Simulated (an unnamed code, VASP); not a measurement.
## Co in VASP and in the unnamed code

INCAR

```
SYSTEM = Co
PREC = Accurate
ENCUT = 520
EDIFF = 1E-7
ISMEAR = 0
SIGMA = 0.05
LREAL = .FALSE.
LASPH = .TRUE.
NELM = 150
ALGO = Fast
ISIF = 2
LWAVE = .FALSE.
LCHARG = .FALSE.
ISPIN = 2
MAGMOM = 1.5 1.5 1.5 1.5
LORBIT = 11
LMAXMIX = 4
GGA = PE
NBANDS = 30
```

File KPOINTS:

```
Automatic mesh
0
G
  14 8 8
  0 0 0
```

POSCAR

```
Co
1.0
   -2.4937131651      0.0000000000      0.0000000000
    0.0000000000      0.0000000000     -4.0300901820
    0.0000000000     -4.3192379015      0.0000000000
Co
4
Direct
    0.0000000000     -0.2500000000     -0.3333333333
   -0.5000000000     -0.7500000000     -0.1666666667
    0.5000000000     -0.2500000000      0.1666666667
    0.0000000000     -0.7500000000      0.3333333333
```

Input for the unnamed code:

```yaml
crystal:
  lattice:
    - [-2.4937131651, 0.0, 0.0]
    - [0.0, 0.0, -4.030090182]
    - [0.0, -4.3192379015, 0.0]
  atoms:
    - { symbol: Co, position: [0.0, -0.25, -0.3333333333], spin: 1.5 }
    - { symbol: Co, position: [-0.5, -0.75, -0.1666666667], spin: 1.5 }
    - { symbol: Co, position: [0.5, -0.25, 0.1666666667], spin: 1.5 }
    - { symbol: Co, position: [0.0, -0.75, 0.3333333333], spin: 1.5 }
basis:
  ecutwfc: 420
  ecutrho_ratio: 4
kpoints:
  mp_grid: { grid: [14, 8, 8] }
hamiltonian:
  xc: pbe
scf:
  occupations: { method: gaussian, width: 0.05 }
  lower_state_search: "off"
output:
  forces: true
  stress: true
  eigenvalues: true
  populations: true
magnetization:
  spin_polarized: true
```

Alike in both runs: task single point; functional PBE; k mesh 14 × 8 × 8; occupations gaussian, width 0.05 eV; collinear spin.

|  | VASP | unnamed code |
| --- | --- | --- |
| version | VASP 6.6.1 | unnamed code |
| potentials or method | VASP PAW PBE potentials, release 64 (Co) | scalar-relativistic, plane waves, PAW |
| plane-wave cutoff (eV) | 520 | 420 |
| valence electrons in the cell | 36 | 68 |

```csv
,VASP,unnamed code,unnamed code less VASP
gap on the k mesh at the Fermi level (eV),none,none,-
pressure (GPa),-0.8,-0.1,+0.74
"traceless stress, the component that is largest in VASP (GPa)",0.24,0.13,-0.107
rms of the force components (eV/Å),0.004,0.001,-0.0027
net moment per atom (μB),1.59,1.60,+0.009
size of the moment on the site where the two differ most (μB),1.61,1.68,+0.066
```

Site moments also hang on the region over which each program counts them. Atom by atom the forces differ by 0.003 eV/Å (rms over components). A gap of «none» marks a metal or a gap that the smearing closes. The functional is the same, so the differences come from potentials, cutoffs and numerics. VASP's potentials hold 36 valence electrons a cell and the unnamed code's 68, so a difference there can come from the potentials and not from the codes.

Time and hardware:

- unnamed code: 70 s of wall time on 1 thread of an Intel Xeon Platinum 8488C (Sapphire Rapids), started by `dft run input.yaml --threads 1 --pin off --max-ram 2560MiB --backend cpu --events-out ev --progress --plain --runs-dir out`.

Each time is that of a single run on a host shared with other jobs, which can slow it. A run may also have computed things that aren't shown. The unnamed code was a development build. These times show the scale of the cost.
